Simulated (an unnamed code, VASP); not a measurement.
# Co in VASP and in the unnamed code

File INCAR:

```
  PREC = Accurate
  ENCUT = 520
  EDIFF = 1E-6
  ISMEAR = -1
  SIGMA = 0.05
  LREAL = F
  LASPH = T
  NELM = 150
  ALGO = Normal
  ISIF = 2
  LWAVE = F
  LCHARG = T
  ISPIN = 2
  MAGMOM = 1.713 1.713
  LORBIT = 11
  LMAXMIX = 4
  GGA = RE
  LELF = T
  LVHAR = T
  NBANDS = 20
```

KPOINTS

```
Automatic mesh
0
Gamma
  18 18 9
```

File POSCAR:

```
Co
1.0
   -1.7518913230      1.4404398124      1.2843429077
    1.4404398124     -1.7518913230      1.2843429077
    3.2522651257      3.2522651257     -1.8547669198
Co
2
Direct
    0.9584519035      0.0415480965      1.0000000000
    0.7915480965      0.2084519035      0.5000000000
```

Input for the unnamed code:

```yaml
crystal:
  lattice:
    - [-1.751891323, 1.4404398124, 1.2843429077]
    - [1.4404398124, -1.751891323, 1.2843429077]
    - [3.2522651257, 3.2522651257, -1.8547669198]
  atoms:
    - { symbol: Co, position: [0.9584519035, 0.0415480965, 1.0], spin: 1.713 }
    - { symbol: Co, position: [0.7915480965, 0.2084519035, 0.5], spin: 1.713 }
hamiltonian:
  xc: revpbe
  pseudopotentials:
    kind: paw
    paw:
      Co: "pseudopotentials/Co.paw"
basis:
  ecutwfc: 420
  fft_grid_basis: typed
kpoints:
  mp_grid: { grid: [18, 18, 9], shift: [0, 0, 0] }
magnetization:
  spin_polarized: true
scf:
  occupations: { method: fermi_dirac, width: 0.05 }
  lower_state_search: "off"
output:
  stress: true
```

Alike in both runs: task single point; functional revPBE; k mesh 18 × 18 × 9; occupations fermi-dirac, width 0.05 eV; collinear spin.

|  | VASP | unnamed code |
| --- | --- | --- |
| version | VASP 6.6.1 | unnamed code |
| potentials or method | VASP PAW PBE potentials, release 64 (Co) | plane waves (420 eV) with PAW, scalar-relativistic |
| plane-wave cutoff (eV) | 520 | 420 |
| valence electrons in the cell | 18 | 34 |

```csv
,VASP,unnamed code,unnamed code less VASP
pressure (GPa),-17.2,-17.0,+0.21
"traceless stress, the component that is largest in VASP (GPa)",-0.06,0.04,+0.102
net moment per atom (μB),1.71,1.73,+0.017
size of the moment on the site where the two differ most (μB),1.76,1.82,+0.061
```

VASP's potentials were made for PBE, not for revPBE. Site moments also hang on the region over which each program counts them. With one functional, cell and mesh, what is left measures potentials, basis and numerics. VASP's potentials hold 18 valence electrons a cell and the unnamed code's 34, so a difference there can come from the potentials and not from the codes.
